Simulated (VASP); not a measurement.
Wanted: the native input for a VASP 6.6.1 run.

```
Task                   : single point
Functional             : PBEsol
Potentials or basis    : VASP PAW PBE potentials, release 64 (La)
Cutoff                 : 520 eV
k mesh                 : 13 × 13 × 12
Occupations            : fermi-dirac, width 0.08 eV
Spin                   : no spin polarisation
Dipole correction      : no
Further INCAR settings : ALGO = Normal; EDIFF = 1e-06; NBANDS = 12
```

The structure of La lies in POSCAR:

```
La
1.0
    3.2856880742      0.0000000000      0.0000000000
   -1.6428440371      2.8454893412      0.0000000000
    0.0000000000      0.0000000000      3.2101033661
La
1
Direct
    0.0000000000      0.0000000000      0.0000000000
```

This isn't the form of La at room conditions, which is double hcp.

One way to write it, as run:

INCAR

```
SYSTEM = La
PREC     = Accurate       ! precision mode
ENCUT    = 520            ! plane-wave cutoff, eV
EDIFF    = 1E-6           ! SCF threshold, eV
ISMEAR   = -1             ! smearing method
SIGMA    = 0.08           ! smearing width, eV
LREAL    = .FALSE.        ! projectors in reciprocal space
LASPH    = .TRUE.         ! aspherical terms in the spheres
NELM     = 100            ! most SCF steps
ALGO     = Normal         ! electronic algorithm
ISIF     = 2              ! what is computed and relaxed
LWAVE    = .FALSE.        ! write WAVECAR
LCHARG   = .FALSE.        ! write CHGCAR
GGA      = PS             ! functional
NBANDS   = 12             ! bands
```

KPOINTS

```
Automatic mesh
0
G
  13 13 12
  0 0 0
```

Potentials or basis: VASP PAW PBE potentials, release 64 (La).

Command:

```sh
$ cat potpaw_PBE.64/La/POTCAR > POTCAR
$ mpirun -np 1 vasp_std > vasp.out
```

It gave:

The pressure is 4.1 GPa and the band gap on the k mesh is zero (an odd number of electrons rules out a gap without spin polarisation).

Caveat: the cell stands under pressure; the PAW data sets were made with another functional, which shifts forces and pressure a little; spin-orbit coupling is left out, which moves the levels of the heavy elements.

Run time: 26 s on 1 thread of Intel Xeon 8481C (shared host), peak memory 0.19 GiB.
